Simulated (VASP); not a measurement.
Here is a VASP 6.6.1 calculation.

File INCAR:

```
SYSTEM = MgS
PREC = Accurate
ENCUT = 600
EDIFF = 1E-6
ISMEAR = 0
SIGMA = 0.1
LREAL = .FALSE.
LASPH = .TRUE.
NELM = 120
ALGO = Normal
ISIF = 2
LWAVE = .FALSE.
LCHARG = .TRUE.
GGA = PE
LELF = .TRUE.
LVHAR = .TRUE.
NBANDS = 16
GGA_COMPAT = .FALSE.
```

File KPOINTS:

```
regular mesh
0
G
  4 4 4
  0 0 0
```

POSCAR

```
MgS
1.0
    3.9414296000      0.0000000000      0.0000000000
    0.0000000000      3.9414296000      0.0000000000
    0.0000000000      0.0000000000      4.9693480794
Mg S
2 2
Direct
    0.0000000000      0.0000000000      0.0000000000
    0.5000000000      0.5000000000      0.5000000000
    0.5000000000      0.5000000000      0.0000000000
    0.0000000000      0.0000000000      0.5000000000
```

Potentials or basis: VASP PAW PBE potentials, release 64 (Mg, S).

Launch:

```bash
$ cat potpaw_PBE.64/Mg/POTCAR potpaw_PBE.64/S/POTCAR > POTCAR
$ mpirun -np 1 vasp_std > vasp.out
```

(1) Estimate the pressure.

(2) Estimate the band gap on the k mesh.

## Answers

(1) -3.3 GPa.

(2) 2.25 eV.

Caveat: the stress differs along the axes, from -6 to 2 GPa.

The PBE single point behind this (4 atoms in its input) took 20 s on one MPI rank of Intel Xeon (Emerald Rapids). The host was shared with other jobs, which can slow a run.
